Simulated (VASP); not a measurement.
# Cr (Im-3m) in VASP: single point with PBEsol

Aim: the single point of Cr with PBEsol.

All numbers are computed with VASP 6.6.1; they aren't measurements. Logs are shortened: lines on timing, memory, paths and dates and some standing lists are left out, and cuts for length are marked.

### 1 The cell of the first run

Symmetry: Im-3m, No. 229, cubic system. Conventional cell: a = 2.816 Å, b = 2.816 Å, c = 2.816 Å, α = 90.00°, β = 90.00°, γ = 90.00°. Within 3.2 Å of Cr (site symmetry m-3m) lie 14 Cr at 2.44 to 2.82 Å.

### 2 Single point, PBEsol, collinear spin, ferromagnetic start

INCAR reads:

```
PREC = Accurate
ENCUT = 500
EDIFF = 1E-6
ISMEAR = 1
SIGMA = 0.05
LREAL = False
LASPH = True
NELM = 200
ALGO = Normal
ISIF = 2
LWAVE = False
LCHARG = True
ISPIN = 2
MAGMOM = 3
LORBIT = 11
LMAXMIX = 4
GGA = PS
LELF = True
LVHAR = True
NBANDS = 16
GGA_COMPAT = False
```

KPOINTS reads:

```
regular mesh
0
Gamma
  10 10 10
```

POSCAR reads:

```
Cr
1.0
   -1.4078059273      1.4078059273      1.4078059273
    1.4078059273     -1.4078059273      1.4078059273
    1.4078059273      1.4078059273     -1.4078059273
Cr
1
Direct
    0.0000000000      0.0000000000      0.0000000000
```

Potentials or basis: VASP PAW PBE potentials, release 64 (Cr_pv).

On the command line:

```console
> cat potpaw_PBE.64/Cr_pv/POTCAR > POTCAR
> mpirun -np 1 vasp_std > vasp.out
```

OUTCAR:

```text
PREC = Accurate
   ENCUT = 500
   EDIFF = 1E-6
   ISMEAR = 1
   LREAL = False
   LASPH = True
   NELM = 200
   ISIF = 2
   ISPIN = 2
   LORBIT = 11
   GGA = PS

 ion  position               nearest neighbor table
   1  0.000  0.000  0.000-

  LATTYP: Found a body centered cubic cell.
 ALAT       =     2.8156118546

  Lattice vectors:

 A1 = (  -1.4078059273,   1.4078059273,   1.4078059273)
 A2 = (   1.4078059273,  -1.4078059273,   1.4078059273)
 A3 = (   1.4078059273,   1.4078059273,  -1.4078059273)

Analysis of symmetry for initial positions (statically):
=====================================================================
 Subroutine PRICEL returns:
 Original cell was already a primitive cell.

 Routine SETGRP: Setting up the symmetry group for a
 body centered cubic supercell.

 Subroutine GETGRP returns: Found 48 space group operations
 (whereof 48 operations were pure point group operations)
 out of a pool of 48 trial point group operations.

The static configuration has the point symmetry O_h .

Analysis of symmetry for dynamics (positions and initial velocities):
=====================================================================
 Subroutine PRICEL returns:
 Original cell was already a primitive cell.

 Routine SETGRP: Setting up the symmetry group for a
 body centered cubic supercell.

 Subroutine GETGRP returns: Found 48 space group operations
 (whereof 48 operations were pure point group operations)
 out of a pool of 48 trial point group operations.

The dynamic configuration has the point symmetry O_h .

Analysis of structural, dynamic, and magnetic symmetry:
=====================================================================
 Subroutine PRICEL returns:
 Original cell was already a primitive cell.

 Routine SETGRP: Setting up the symmetry group for a
 body centered cubic supercell.

 Subroutine GETGRP returns: Found 48 space group operations
 (whereof 48 operations were pure point group operations)
 out of a pool of 48 trial point group operations.

The overall configuration has the point symmetry O_h .

 Subroutine INISYM returns: Found 48 space group operations
 (whereof 48 operations are pure point group operations),
 and found     1 'primitive' translations

----------------------------------------------------------------------------------------

                                     Primitive cell

  volume of cell :      11.1606

  direct lattice vectors                    reciprocal lattice vectors
    -1.407805927  1.407805927  1.407805927     0.000000000  0.355162590  0.355162590
[... 98 lines left out ...]
   EFERMI =   0.00;   METHOD = LEGACY
   ISMEAR =     1;   SIGMA  =   0.05  broadening in eV -4-tet -1-fermi 0-gaus
   EFERMI_NEDOS =   21; number of points for ismear=-14 and -15
   IALGO  =     38    algorithm
   IMIX   =      4    mixing-type and parameters
     AMIX     =   0.40;   BMIX     =  1.00
     AMIX_MAG =   1.60;   BMIX_MAG =  1.00
  volume/ion in A,a.u.               =      11.16        75.32
  Fermi-wavevector in a.u.,A,eV,Ry     =   1.677152  3.169358 38.271002  2.812839
  Thomas-Fermi vector in A             =   2.761469
   LORBIT       =     11    0 simple, 1 ext, 2 COOP (PROOUT), +10 PAW based schemes
   GGA     = PS    functional components
   LHFCALC =     F    Hartree Fock is set to
   AEXX    =    0.0000 exact exchange contribution
   IVDW    =     0    specifies the selected vdW correction
   LEPSILON=     F    determine dielectric tensor
   LRPA    =     F    only Hartree local field effects (RPA)
 spin polarized calculation
 Methfessel and Paxton  Order N= 1 SIGMA  =   0.05
  energy-cutoff  :      500.00
  volume of cell :       11.16
 maximum number of plane-waves:       321
 NGX is ok and might be reduce to    18

 number of electron      12.0000012 magnetization      -0.0006935

 number of electron      12.0000012 magnetization       0.0004314

 Free energy of the ion-electron system (eV)
  ---------------------------------------------------
  ext. energy  EPLUGINS =         0.00000000
  ---------------------------------------------------
  free energy    TOTEN  =       -10.23280483 eV

  energy without entropy =      -10.23283369  energy(sigma->0) =      -10.23281445

 E-fermi :  11.3920     XC(G=0): -14.0394

 val. band max:       11.3083916186   @ k =   0.1000   0.1000   0.0000
 cond. band min:      11.4072883908   @ k =   0.4000   0.0000   0.0000
 fundamental gap:      0.0988967722
 Fermi energy:        11.3919516641

 spin component 1

 k-point     1 :       0.0000    0.0000    0.0000
  band No.  band energies     occupation
      1     -31.2324      1.00000
      2     -31.2324      1.00000
      3     -31.2324      1.00000
      4       3.3144      1.00000
      5      10.3504      1.00000
      6      10.3504      1.00000
[... 435 lines left out ...]
      5       9.5619      1.00000
      6       9.8660      1.00000
[... 8 lines left out ...]
     15      39.3988      0.00000
     16      41.9739      0.00000

 [... further k-points ...]

 spin component 2

 k-point     1 :       0.0000    0.0000    0.0000
  band No.  band energies     occupation
      1     -31.2321      1.00000
      2     -31.2321      1.00000
      3     -31.2321      1.00000
      4       3.3150      1.00000
      5      10.3506      1.00000
      6      10.3506      1.00000
[... 435 lines left out ...]
      5       9.5621      1.00000
      6       9.8663      1.00000
[... 8 lines left out ...]
     15      39.3993      0.00000
     16      41.9744      0.00000

 [... further k-points ...]
[... 5 lines left out ...]
  --------------------------------------------------------------------------------------
  -------------------------------------------------------------------------------------
  Total       -0.0463878     -0.0463878     -0.0463878      0.0000000      0.0000000      0.0000000
  in kB       -6.6592622     -6.6592622     -6.6592622      0.0000000      0.0000000      0.0000000
  external PRESSURE =      -6.6592622 kB  Pullay stress =       0.0000000 kB

 VOLUME and BASIS-vectors are now :
 -----------------------------------------------------------------------------
  energy-cutoff  :      500.00
  volume of cell :       11.16
      direct lattice vectors                 reciprocal lattice vectors
    -1.407805927  1.407805927  1.407805927     0.000000000  0.355162590  0.355162590
     1.407805927 -1.407805927  1.407805927     0.355162590  0.000000000  0.355162590
     1.407805927  1.407805927 -1.407805927     0.355162590  0.355162590  0.000000000

 POSITION                                       TOTAL-FORCE (eV/Angst)
 -----------------------------------------------------------------------------------
      0.00000      0.00000      0.00000         0.000000      0.000000     -0.000000
 -----------------------------------------------------------------------------------
    total drift:                                0.000000      0.000000      0.000000

  FREE ENERGIE OF THE ION-ELECTRON SYSTEM (eV)
  ---------------------------------------------------
  free  energy   TOTEN  =       -10.2328048252 eV

  energy  without entropy=      -10.2328336853  energy(sigma->0) =      -10.23281445

 total charge

# of ion       s       p       d       tot
------------------------------------------
    1        0.442   6.438   4.250  11.130

 magnetization (x)

# of ion       s       p       d       tot
------------------------------------------
    1        0.000   0.000   0.000   0.000
```

Wall time 16 s (1 thread of Intel Xeon (Emerald Rapids), shared host); peak memory 0.13 GiB.

Results:

```
Free energy                                           : -10.2328 eV
Pressure                                              : -0.7 GPa
Band gap on the k mesh                                : zero (filled and empty bands overlap)
Net moment                                            : 0.00 μB per cell
Valence electrons inside the program's atomic spheres : Cr 11.13
```

Caveat: an empty level that is flat over the whole mesh can mark a ghost state of the potentials, or a narrow d or f band; the moments typed at the start vanished in this run; the PAW data sets were made with another functional, which shifts forces and pressure a little.

The gap in the log of VASP goes by the Fermi energy; the results here count the filled bands.